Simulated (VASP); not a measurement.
Set up this calculation in VASP 6.6.1, as the native input.

```yaml
Task: single point
Functional: LDA
Potentials_or_basis: VASP PAW LDA potentials, release 64 (C)
Cutoff: 600 eV
k_mesh: 20 × 20 × 20
Occupations: fermi-dirac, width 0.08 eV
Spin: no spin polarisation
Dipole_correction: no
Further_INCAR_settings: ALGO = Normal; EDIFF = 1e-06; NBANDS = 11
```

The structure of C lies in POSCAR:

```
C
1.0
    0.0000000000      1.5217801907      1.5217801907
    1.5217801907      0.0000000000      1.5217801907
    1.5217801907      1.5217801907      0.0000000000
C
2
Direct
   -0.1250000000     -0.1250000000     -0.1250000000
    0.1250000000      0.1250000000      0.1250000000
```

These files were run (other wordings do the same):

INCAR

```
PREC = Accurate
ENCUT = 600
EDIFF = 1E-6
ISMEAR = -1
SIGMA = 0.08
LREAL = F
LASPH = T
NELM = 120
ALGO = Normal
ISIF = 2
LWAVE = F
LCHARG = F
NBANDS = 11
GGA_COMPAT = F
```

KPOINTS

```
regular mesh
0
Gamma
  20 20 20
```

Potentials or basis: VASP PAW LDA potentials, release 64 (C).

Launch:

```sh
$ cat potpaw_LDA.64/C/POTCAR > POTCAR
$ mpirun -np 1 vasp_std > vasp.out
```

Results of the run:

```json
{
  "Pressure": "460.1 GPa",
  "Band gap on the k mesh": "5.44 eV (least direct gap 6.91 eV)"
}
```

Caveat: the cell stands under pressure.

It used 19 s of CPU time on 1 thread of Intel Xeon 8481C (shared host).
